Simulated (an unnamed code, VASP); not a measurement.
**Rb: VASP beside the unnamed code**

```
Rb
1.0
    -2.68559    2.68559    2.68559
     2.68559   -2.68559    2.68559
     2.68559    2.68559   -2.68559
Rb
1
Direct
  0.00000 0.00000 0.00000
```

Alike in both runs: task single point; functional PBEsol; k mesh 10 × 10 × 10; occupations gaussian, width 0.1 eV; no spin polarisation.

|  | VASP | unnamed code |
| --- | --- | --- |
| version | VASP 6.6.1 | unnamed code |
| potentials or method | VASP PAW PBE potentials, release 64 (Rb_sv) | scalar-relativistic, plane waves, PAW |
| plane-wave cutoff (eV) | 520 | 420 |
| valence electrons in the cell | 9 | 9 |

|  | VASP | unnamed code | unnamed code less VASP |
| --- | --- | --- | --- |
| gap on the k mesh at the Fermi level (eV) | none | none | - |
| pressure (GPa) | 0.4 | 0.4 | 0.00 |

VASP's potentials were made for PBE, not for PBEsol. A gap of «none» marks a metal or a gap that the smearing closes.

Cost of the runs:

|  | VASP | unnamed code |
| --- | --- | --- |
| wall time | not given | 1.7 s |
| run on | 1 core | 1 thread |
| processor | Intel Xeon Platinum 8488C (Sapphire Rapids) | Arm Neoverse V2 |
| launch command | `mpirun -np 1 vasp_std > vasp.out` | `dft run input.yaml --threads 1 --pin off --max-ram 2560MiB --backend cpu --events-out ev --progress --plain --runs-dir out` |

Each run was timed once on a host shared with other jobs, which can slow it. A time includes anything else that the run computed. The unnamed code was a development build. These times show the scale of the cost.
